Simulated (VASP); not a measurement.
# Cr3Co (Pm-3m) in VASP: single point with PBE

Aim: the single point of Cr3Co with PBE.

All numbers are computed with VASP 6.6.1; they aren't measurements. Logs are shortened: lines on timing, memory, paths and dates and some standing lists are left out, and cuts for length are marked.

## Step 1: The cell of the first run

The structure is cubic, space group Pm-3m (No. 221). Conventional cell: a = 3.565 Å, b = 3.565 Å, c = 3.565 Å, α = 90.00°, β = 90.00°, γ = 90.00°. Within 3.3 Å of Cr (site symmetry 4/mmm) lie 8 Cr at 2.52 Å and 4 Co at 2.52 Å. Co (site symmetry m-3m) has 12 Cr at 2.52 Å within 3.3 Å.

## Step 2: Single point, PBE, collinear spin, ferromagnetic start

File INCAR:

```
SYSTEM = Cr3Co
PREC = Accurate
ENCUT = 520
EDIFF = 1E-6
ISMEAR = 0
SIGMA = 0.1
LREAL = .FALSE.
LASPH = .TRUE.
NELM = 150
ALGO = Normal
ISIF = 2
LWAVE = .FALSE.
LCHARG = .FALSE.
ISPIN = 2
MAGMOM = 4.5 4.5 4.5 3.5
LORBIT = 11
LMAXMIX = 4
GGA = PE
NBANDS = 34
```

File KPOINTS:

```
Automatic mesh
0
G
  12 12 12
  0 0 0
```

File POSCAR:

```
Cr3Co
1.0
    3.5654892124      0.0000000000      0.0000000000
    0.0000000000      3.5654892124      0.0000000000
    0.0000000000      0.0000000000      3.5654892124
Cr Co
3 1
Direct
    0.0000000000      0.5000000000      0.5000000000
    0.5000000000      0.0000000000      0.5000000000
    0.5000000000      0.5000000000      0.0000000000
    0.0000000000      0.0000000000      0.0000000000
```

Potentials or basis: VASP PAW PBE potentials, release 64 (Cr_pv, Co).

Command:

```bash
cat potpaw_PBE.64/Cr_pv/POTCAR potpaw_PBE.64/Co/POTCAR > POTCAR
mpirun -np 1 vasp_std > vasp.out
```

OUTCAR:

```text
SYSTEM = Cr3Co
   PREC = Accurate
   ENCUT = 520
   EDIFF = 1E-6
   ISMEAR = 0
   LREAL = .FALSE.
   LASPH = .TRUE.
   NELM = 150
   ISIF = 2
   ISPIN = 2
   LORBIT = 11
   GGA = PE

 ion  position               nearest neighbor table
   1  0.000  0.500  0.500-   2 2.52   3 2.52   4 2.52   3 2.52   4 2.52   2 2.52   4 2.52   4 2.52
                             2 2.52   3 2.52   3 2.52   2 2.52
   2  0.500  0.000  0.500-   1 2.52   3 2.52   4 2.52   3 2.52   4 2.52   1 2.52   3 2.52   3 2.52
                             1 2.52   4 2.52   4 2.52   1 2.52
   3  0.500  0.500  0.000-   1 2.52   2 2.52   4 2.52   1 2.52   2 2.52   2 2.52   4 2.52   2 2.52
                             1 2.52   4 2.52   1 2.52   4 2.52
   4  0.000  0.000  0.000-   1 2.52   2 2.52   3 2.52   1 2.52   2 2.52   1 2.52   3 2.52   1 2.52
                             2 2.52   3 2.52   2 2.52   3 2.52

  LATTYP: Found a simple cubic cell.
 ALAT       =     3.5654892124

  Lattice vectors:

 A1 = (   3.5654892124,   0.0000000000,   0.0000000000)
 A2 = (   0.0000000000,   3.5654892124,   0.0000000000)
 A3 = (   0.0000000000,   0.0000000000,   3.5654892124)

Analysis of symmetry for initial positions (statically):
=====================================================================
 Subroutine PRICEL returns:
 Original cell was already a primitive cell.

 Routine SETGRP: Setting up the symmetry group for a
 simple cubic supercell.

 Subroutine GETGRP returns: Found 48 space group operations
 (whereof 48 operations were pure point group operations)
 out of a pool of 48 trial point group operations.

The static configuration has the point symmetry O_h .

Analysis of symmetry for dynamics (positions and initial velocities):
=====================================================================
 Subroutine PRICEL returns:
 Original cell was already a primitive cell.

 Routine SETGRP: Setting up the symmetry group for a
 simple cubic supercell.

 Subroutine GETGRP returns: Found 48 space group operations
 (whereof 48 operations were pure point group operations)
 out of a pool of 48 trial point group operations.

The dynamic configuration has the point symmetry O_h .

Analysis of structural, dynamic, and magnetic symmetry:
=====================================================================
 Subroutine PRICEL returns:
 Original cell was already a primitive cell.

 Routine SETGRP: Setting up the symmetry group for a
 simple cubic supercell.

 Subroutine GETGRP returns: Found 48 space group operations
 (whereof 48 operations were pure point group operations)
 out of a pool of 48 trial point group operations.

The overall configuration has the point symmetry O_h .

 Subroutine INISYM returns: Found 48 space group operations
 (whereof 48 operations are pure point group operations),
 and found     1 'primitive' translations

----------------------------------------------------------------------------------------

                                     Primitive cell

  volume of cell :      45.3270

  direct lattice vectors                    reciprocal lattice vectors
     3.565489212  0.000000000  0.000000000     0.280466421  0.000000000  0.000000000
     0.000000000  3.565489212  0.000000000     0.000000000  0.280466421  0.000000000
     0.000000000  0.000000000  3.565489212     0.000000000  0.000000000  0.280466421

  length of vectors
     3.565489212  3.565489212  3.565489212     0.280466421  0.280466421  0.280466421

  position of ions in fractional coordinates (direct lattice)
     0.000000000  0.500000000  0.500000000
     0.500000000  0.000000000  0.500000000
     0.500000000  0.500000000  0.000000000
     0.000000000  0.000000000  0.000000000

  ion indices of the primitive-cell ions
   primitive index   ion index
                 1           1
                 2           2
                 3           3
                 4           4

----------------------------------------------------------------------------------------

 KPOINTS: Automatic mesh

Automatic generation of k-mesh.
 Grid dimensions read from file:
 generate k-points for:   12   12   12

 Generating k-lattice:

  Cartesian coordinates                     Fractional coordinates (reciprocal lattice)
     0.023372202  0.000000000  0.000000000     0.083333333  0.000000000  0.000000000
     0.000000000  0.023372202  0.000000000     0.000000000  0.083333333  0.000000000
     0.000000000  0.000000000  0.023372202     0.000000000  0.000000000  0.083333333

  Length of vectors
     0.023372202  0.023372202  0.023372202

  Shift w.r.t. Gamma in fractional coordinates (k-lattice)
     0.000000000  0.000000000  0.000000000

 Subroutine IBZKPT returns following result:
 ===========================================

 Found     84 irreducible k-points:

 Following reciprocal coordinates:
            Coordinates               Weight
  0.000000  0.000000  0.000000      1.000000
  0.083333  0.000000  0.000000      6.000000
  0.166667  0.000000  0.000000      6.000000
  0.250000  0.000000  0.000000      6.000000
  0.333333  0.000000  0.000000      6.000000
  0.416667  0.000000  0.000000      6.000000
[... 16 lines left out ...]
  0.333333  0.333333  0.000000     12.000000
  0.416667  0.333333  0.000000     24.000000
 [... further k-points ...]
   k-points           NKPTS =     84   k-points in BZ     NKDIM =     84   number of bands    NBANDS=     34
   number of dos      NEDOS =    301   number of ions     NIONS =      4
   total plane-waves  NPLWV =  21952
   dimension x,y,z NGX =    28 NGY =   28 NGZ =   28
   dimension x,y,z NGXF=    56 NGYF=   56 NGZF=   56
   ions per type =               3   1
   NGX,Y,Z   is equivalent  to a cutoff of  13.06, 13.06, 13.06 a.u.
   NGXF,Y,Z  is equivalent  to a cutoff of  26.11, 26.11, 26.11 a.u.
 SYSTEM =  Cr3Co
   PREC   = accura    normal or accurate (medium, high low for compatibility)
   ISTART =      0    job   : 0-new  1-cont  2-samecut
   ICHARG =      2    charge: 1-file 2-atom 10-const
   ISPIN  =      2    spin polarized calculation?
   LNONCOLLINEAR =      F non collinear calculations
   LSORBIT =      F    spin-orbit coupling
   LASPH  =      T    aspherical Exc in radial PAW
   ENCUT  =  520.0 eV  38.22 Ry    6.18 a.u.   6.63  6.63  6.63*2*pi/ulx,y,z
   NELM   =    150;   NELMIN=  2; NELMDL= -5     # of ELM steps
   EDIFF  = 0.1E-05   stopping-criterion for ELM
   LREAL  =      F    real-space projection
   EDIFFG = 0.1E-04   stopping-criterion for IOM
   NSW    =      0    number of steps for IOM
   IBRION =     -1    ionic relax: 0-MD 1-quasi-New 2-CG
   NFREE  =      0    steps in history (QN), initial steepest desc. (CG)
   ISIF   =      2    stress and relaxation
   ISYM   =      2    0-nonsym 1-usesym 2-fastsym
   POTIM  = 0.5000    time-step for ionic-motion
   TEBEG  =    0.0;   TEEND  =   0.0 temperature during run
   PSTRESS=    0.0 pullay stress
   NELECT =      45.0000    total number of electrons
   NUPDOWN=      -1.0000    fix difference up-down
   EMIN   =  10.00;   EMAX   =-10.00  energy-range for DOS
   EFERMI =   0.00;   METHOD = LEGACY
   ISMEAR =     0;   SIGMA  =   0.10  broadening in eV -4-tet -1-fermi 0-gaus
   EFERMI_NEDOS =   21; number of points for ismear=-14 and -15
   IALGO  =     38    algorithm
   IMIX   =      4    mixing-type and parameters
     AMIX     =   0.40;   BMIX     =  1.00
     AMIX_MAG =   1.60;   BMIX_MAG =  1.00
  volume/ion in A,a.u.               =      11.33        76.47
  Fermi-wavevector in a.u.,A,eV,Ry     =   1.633152  3.086209 36.289250  2.667185
  Thomas-Fermi vector in A             =   2.725004
   LORBIT       =     11    0 simple, 1 ext, 2 COOP (PROOUT), +10 PAW based schemes
   GGA     = PE    functional components
   LHFCALC =     F    Hartree Fock is set to
   AEXX    =    0.0000 exact exchange contribution
   IVDW    =     0    specifies the selected vdW correction
   LEPSILON=     F    determine dielectric tensor
   LRPA    =     F    only Hartree local field effects (RPA)
 spin polarized calculation
 Gauss-broadening in eV      SIGMA  =   0.10
  energy-cutoff  :      520.00
  volume of cell :       45.33
 maximum number of plane-waves:      1240
 NGX is ok and might be reduce to    28

 number of electron      44.9999995 magnetization       0.9372273

 number of electron      44.9999995 magnetization      -0.0081110

 Free energy of the ion-electron system (eV)
  ---------------------------------------------------
  ext. energy  EPLUGINS =         0.00000000
  ---------------------------------------------------
  free energy    TOTEN  =       -34.87210300 eV

  energy without entropy =      -34.84392270  energy(sigma->0) =      -34.85801285

 E-fermi :  10.6020     XC(G=0): -13.6296

 val. band max:       10.6001675406   @ k =   0.2500   0.2500   0.0833
 cond. band min:      10.6037698247   @ k =   0.2500   0.2500   0.0833
 fundamental gap:      0.0036022841
 Fermi energy:        10.6020222472

 spin component 1

 k-point     1 :       0.0000    0.0000    0.0000
  band No.  band energies     occupation
      1     -32.5376      1.00000
      2     -32.5376      1.00000
      3     -32.5376      1.00000
      4     -32.1590      1.00000
      5     -32.1590      1.00000
      6     -32.1590      1.00000
[... 877 lines left out ...]
     33      16.8280      0.00000
     34      18.0420      0.00000

 [... further k-points ...]

 spin component 2

 k-point     1 :       0.0000    0.0000    0.0000
  band No.  band energies     occupation
      1     -32.5387      1.00000
      2     -32.5387      1.00000
      3     -32.5387      1.00000
      4     -32.1601      1.00000
      5     -32.1601      1.00000
      6     -32.1601      1.00000
[... 877 lines left out ...]
     33      16.8269      0.00000
     34      18.0410      0.00000

 [... further k-points ...]

------------------------ aborting loop because EDIFF is reached ----------------------------------------

  FORCE on cell =-STRESS in cart. coord.  units (eV):
  Direction    XX          YY          ZZ          XY          YZ          ZX
  --------------------------------------------------------------------------------------
  -------------------------------------------------------------------------------------
  Total       -0.1059941     -0.1059941     -0.1059941      0.0000000      0.0000000     -0.0000000
  in kB       -3.7465778     -3.7465778     -3.7465778      0.0000000      0.0000000     -0.0000000
  external PRESSURE =      -3.7465778 kB  Pullay stress =       0.0000000 kB

 VOLUME and BASIS-vectors are now :
 -----------------------------------------------------------------------------
  energy-cutoff  :      520.00
  volume of cell :       45.33
      direct lattice vectors                 reciprocal lattice vectors
     3.565489212  0.000000000  0.000000000     0.280466421  0.000000000  0.000000000
     0.000000000  3.565489212  0.000000000     0.000000000  0.280466421  0.000000000
     0.000000000  0.000000000  3.565489212     0.000000000  0.000000000  0.280466421

 POSITION                                       TOTAL-FORCE (eV/Angst)
 -----------------------------------------------------------------------------------
      0.00000      1.78274      1.78274         0.000000      0.000000      0.000000
      1.78274      0.00000      1.78274         0.000000      0.000000      0.000000
      1.78274      1.78274      0.00000         0.000000      0.000000      0.000000
      0.00000      0.00000      0.00000         0.000000      0.000000      0.000000
 -----------------------------------------------------------------------------------
    total drift:                                0.000000      0.000000      0.000000

  FREE ENERGIE OF THE ION-ELECTRON SYSTEM (eV)
  ---------------------------------------------------
  free  energy   TOTEN  =       -34.8721030048 eV

  energy  without entropy=      -34.8439227013  energy(sigma->0) =      -34.85801285

 total charge

# of ion       s       p       d       tot
------------------------------------------
    1        0.437   6.376   4.206  11.019
    2        0.437   6.376   4.206  11.019
    3        0.437   6.376   4.206  11.019
    4        0.544   0.607   7.313   8.464
--------------------------------------------------
tot          1.854  19.733  19.933  41.520

 magnetization (x)

# of ion       s       p       d       tot
------------------------------------------
    1        0.000   0.000  -0.001  -0.001
    2        0.000   0.000  -0.001  -0.001
    3        0.000   0.000  -0.001  -0.001
    4       -0.000  -0.000  -0.004  -0.004
--------------------------------------------------
tot          0.000   0.000  -0.006  -0.006
```

It took 3.9 min on 1 thread of Intel Xeon Platinum 8488C (Sapphire Rapids), shared host; peak memory 0.31 GiB.

What came out:

* Free energy: -34.8721 eV
* Pressure: -0.4 GPa
* Net moment: -0.01 μB per cell
* Valence electrons inside the program's atomic spheres: Cr 11.02; Co 8.46

Levels at points of the mesh, in eV from the Fermi level:
Spin up:
```
           k point  band 20  band 21  band 22  band 23  band 24  band 25
(0.00, 0.00, 0.00)     0.46     0.46     1.84     1.84     1.84     2.06
(0.50, 0.00, 0.00)    -0.99     0.11     0.16     0.16     0.67     0.85
(0.50, 0.50, 0.00)    -1.40    -1.40    -1.02     0.45     0.45     0.47
(0.50, 0.50, 0.50)    -0.64    -0.64     0.56     0.56     0.56     1.00
```
Spin down:
```tsv
k point	band 18	band 19	band 20	band 21	band 22	band 23	band 24	band 25	band 26	band 27
(0.00, 0.00, 0.00)	-0.94	-0.94	0.46	0.46	1.84	1.84	1.84	2.06	2.06	2.54
(0.50, 0.00, 0.00)	-1.76	-1.76	-1.00	0.11	0.16	0.16	0.67	0.84	0.88	0.88
(0.50, 0.50, 0.00)	-1.66	-1.63	-1.40	-1.40	-1.02	0.45	0.45	0.47	0.48	0.48
(0.50, 0.50, 0.50)	-1.07	-0.64	-0.64	-0.64	0.56	0.56	0.56	1.00	1.73	1.73
```

Caveat: the moments typed at the start vanished in this run.
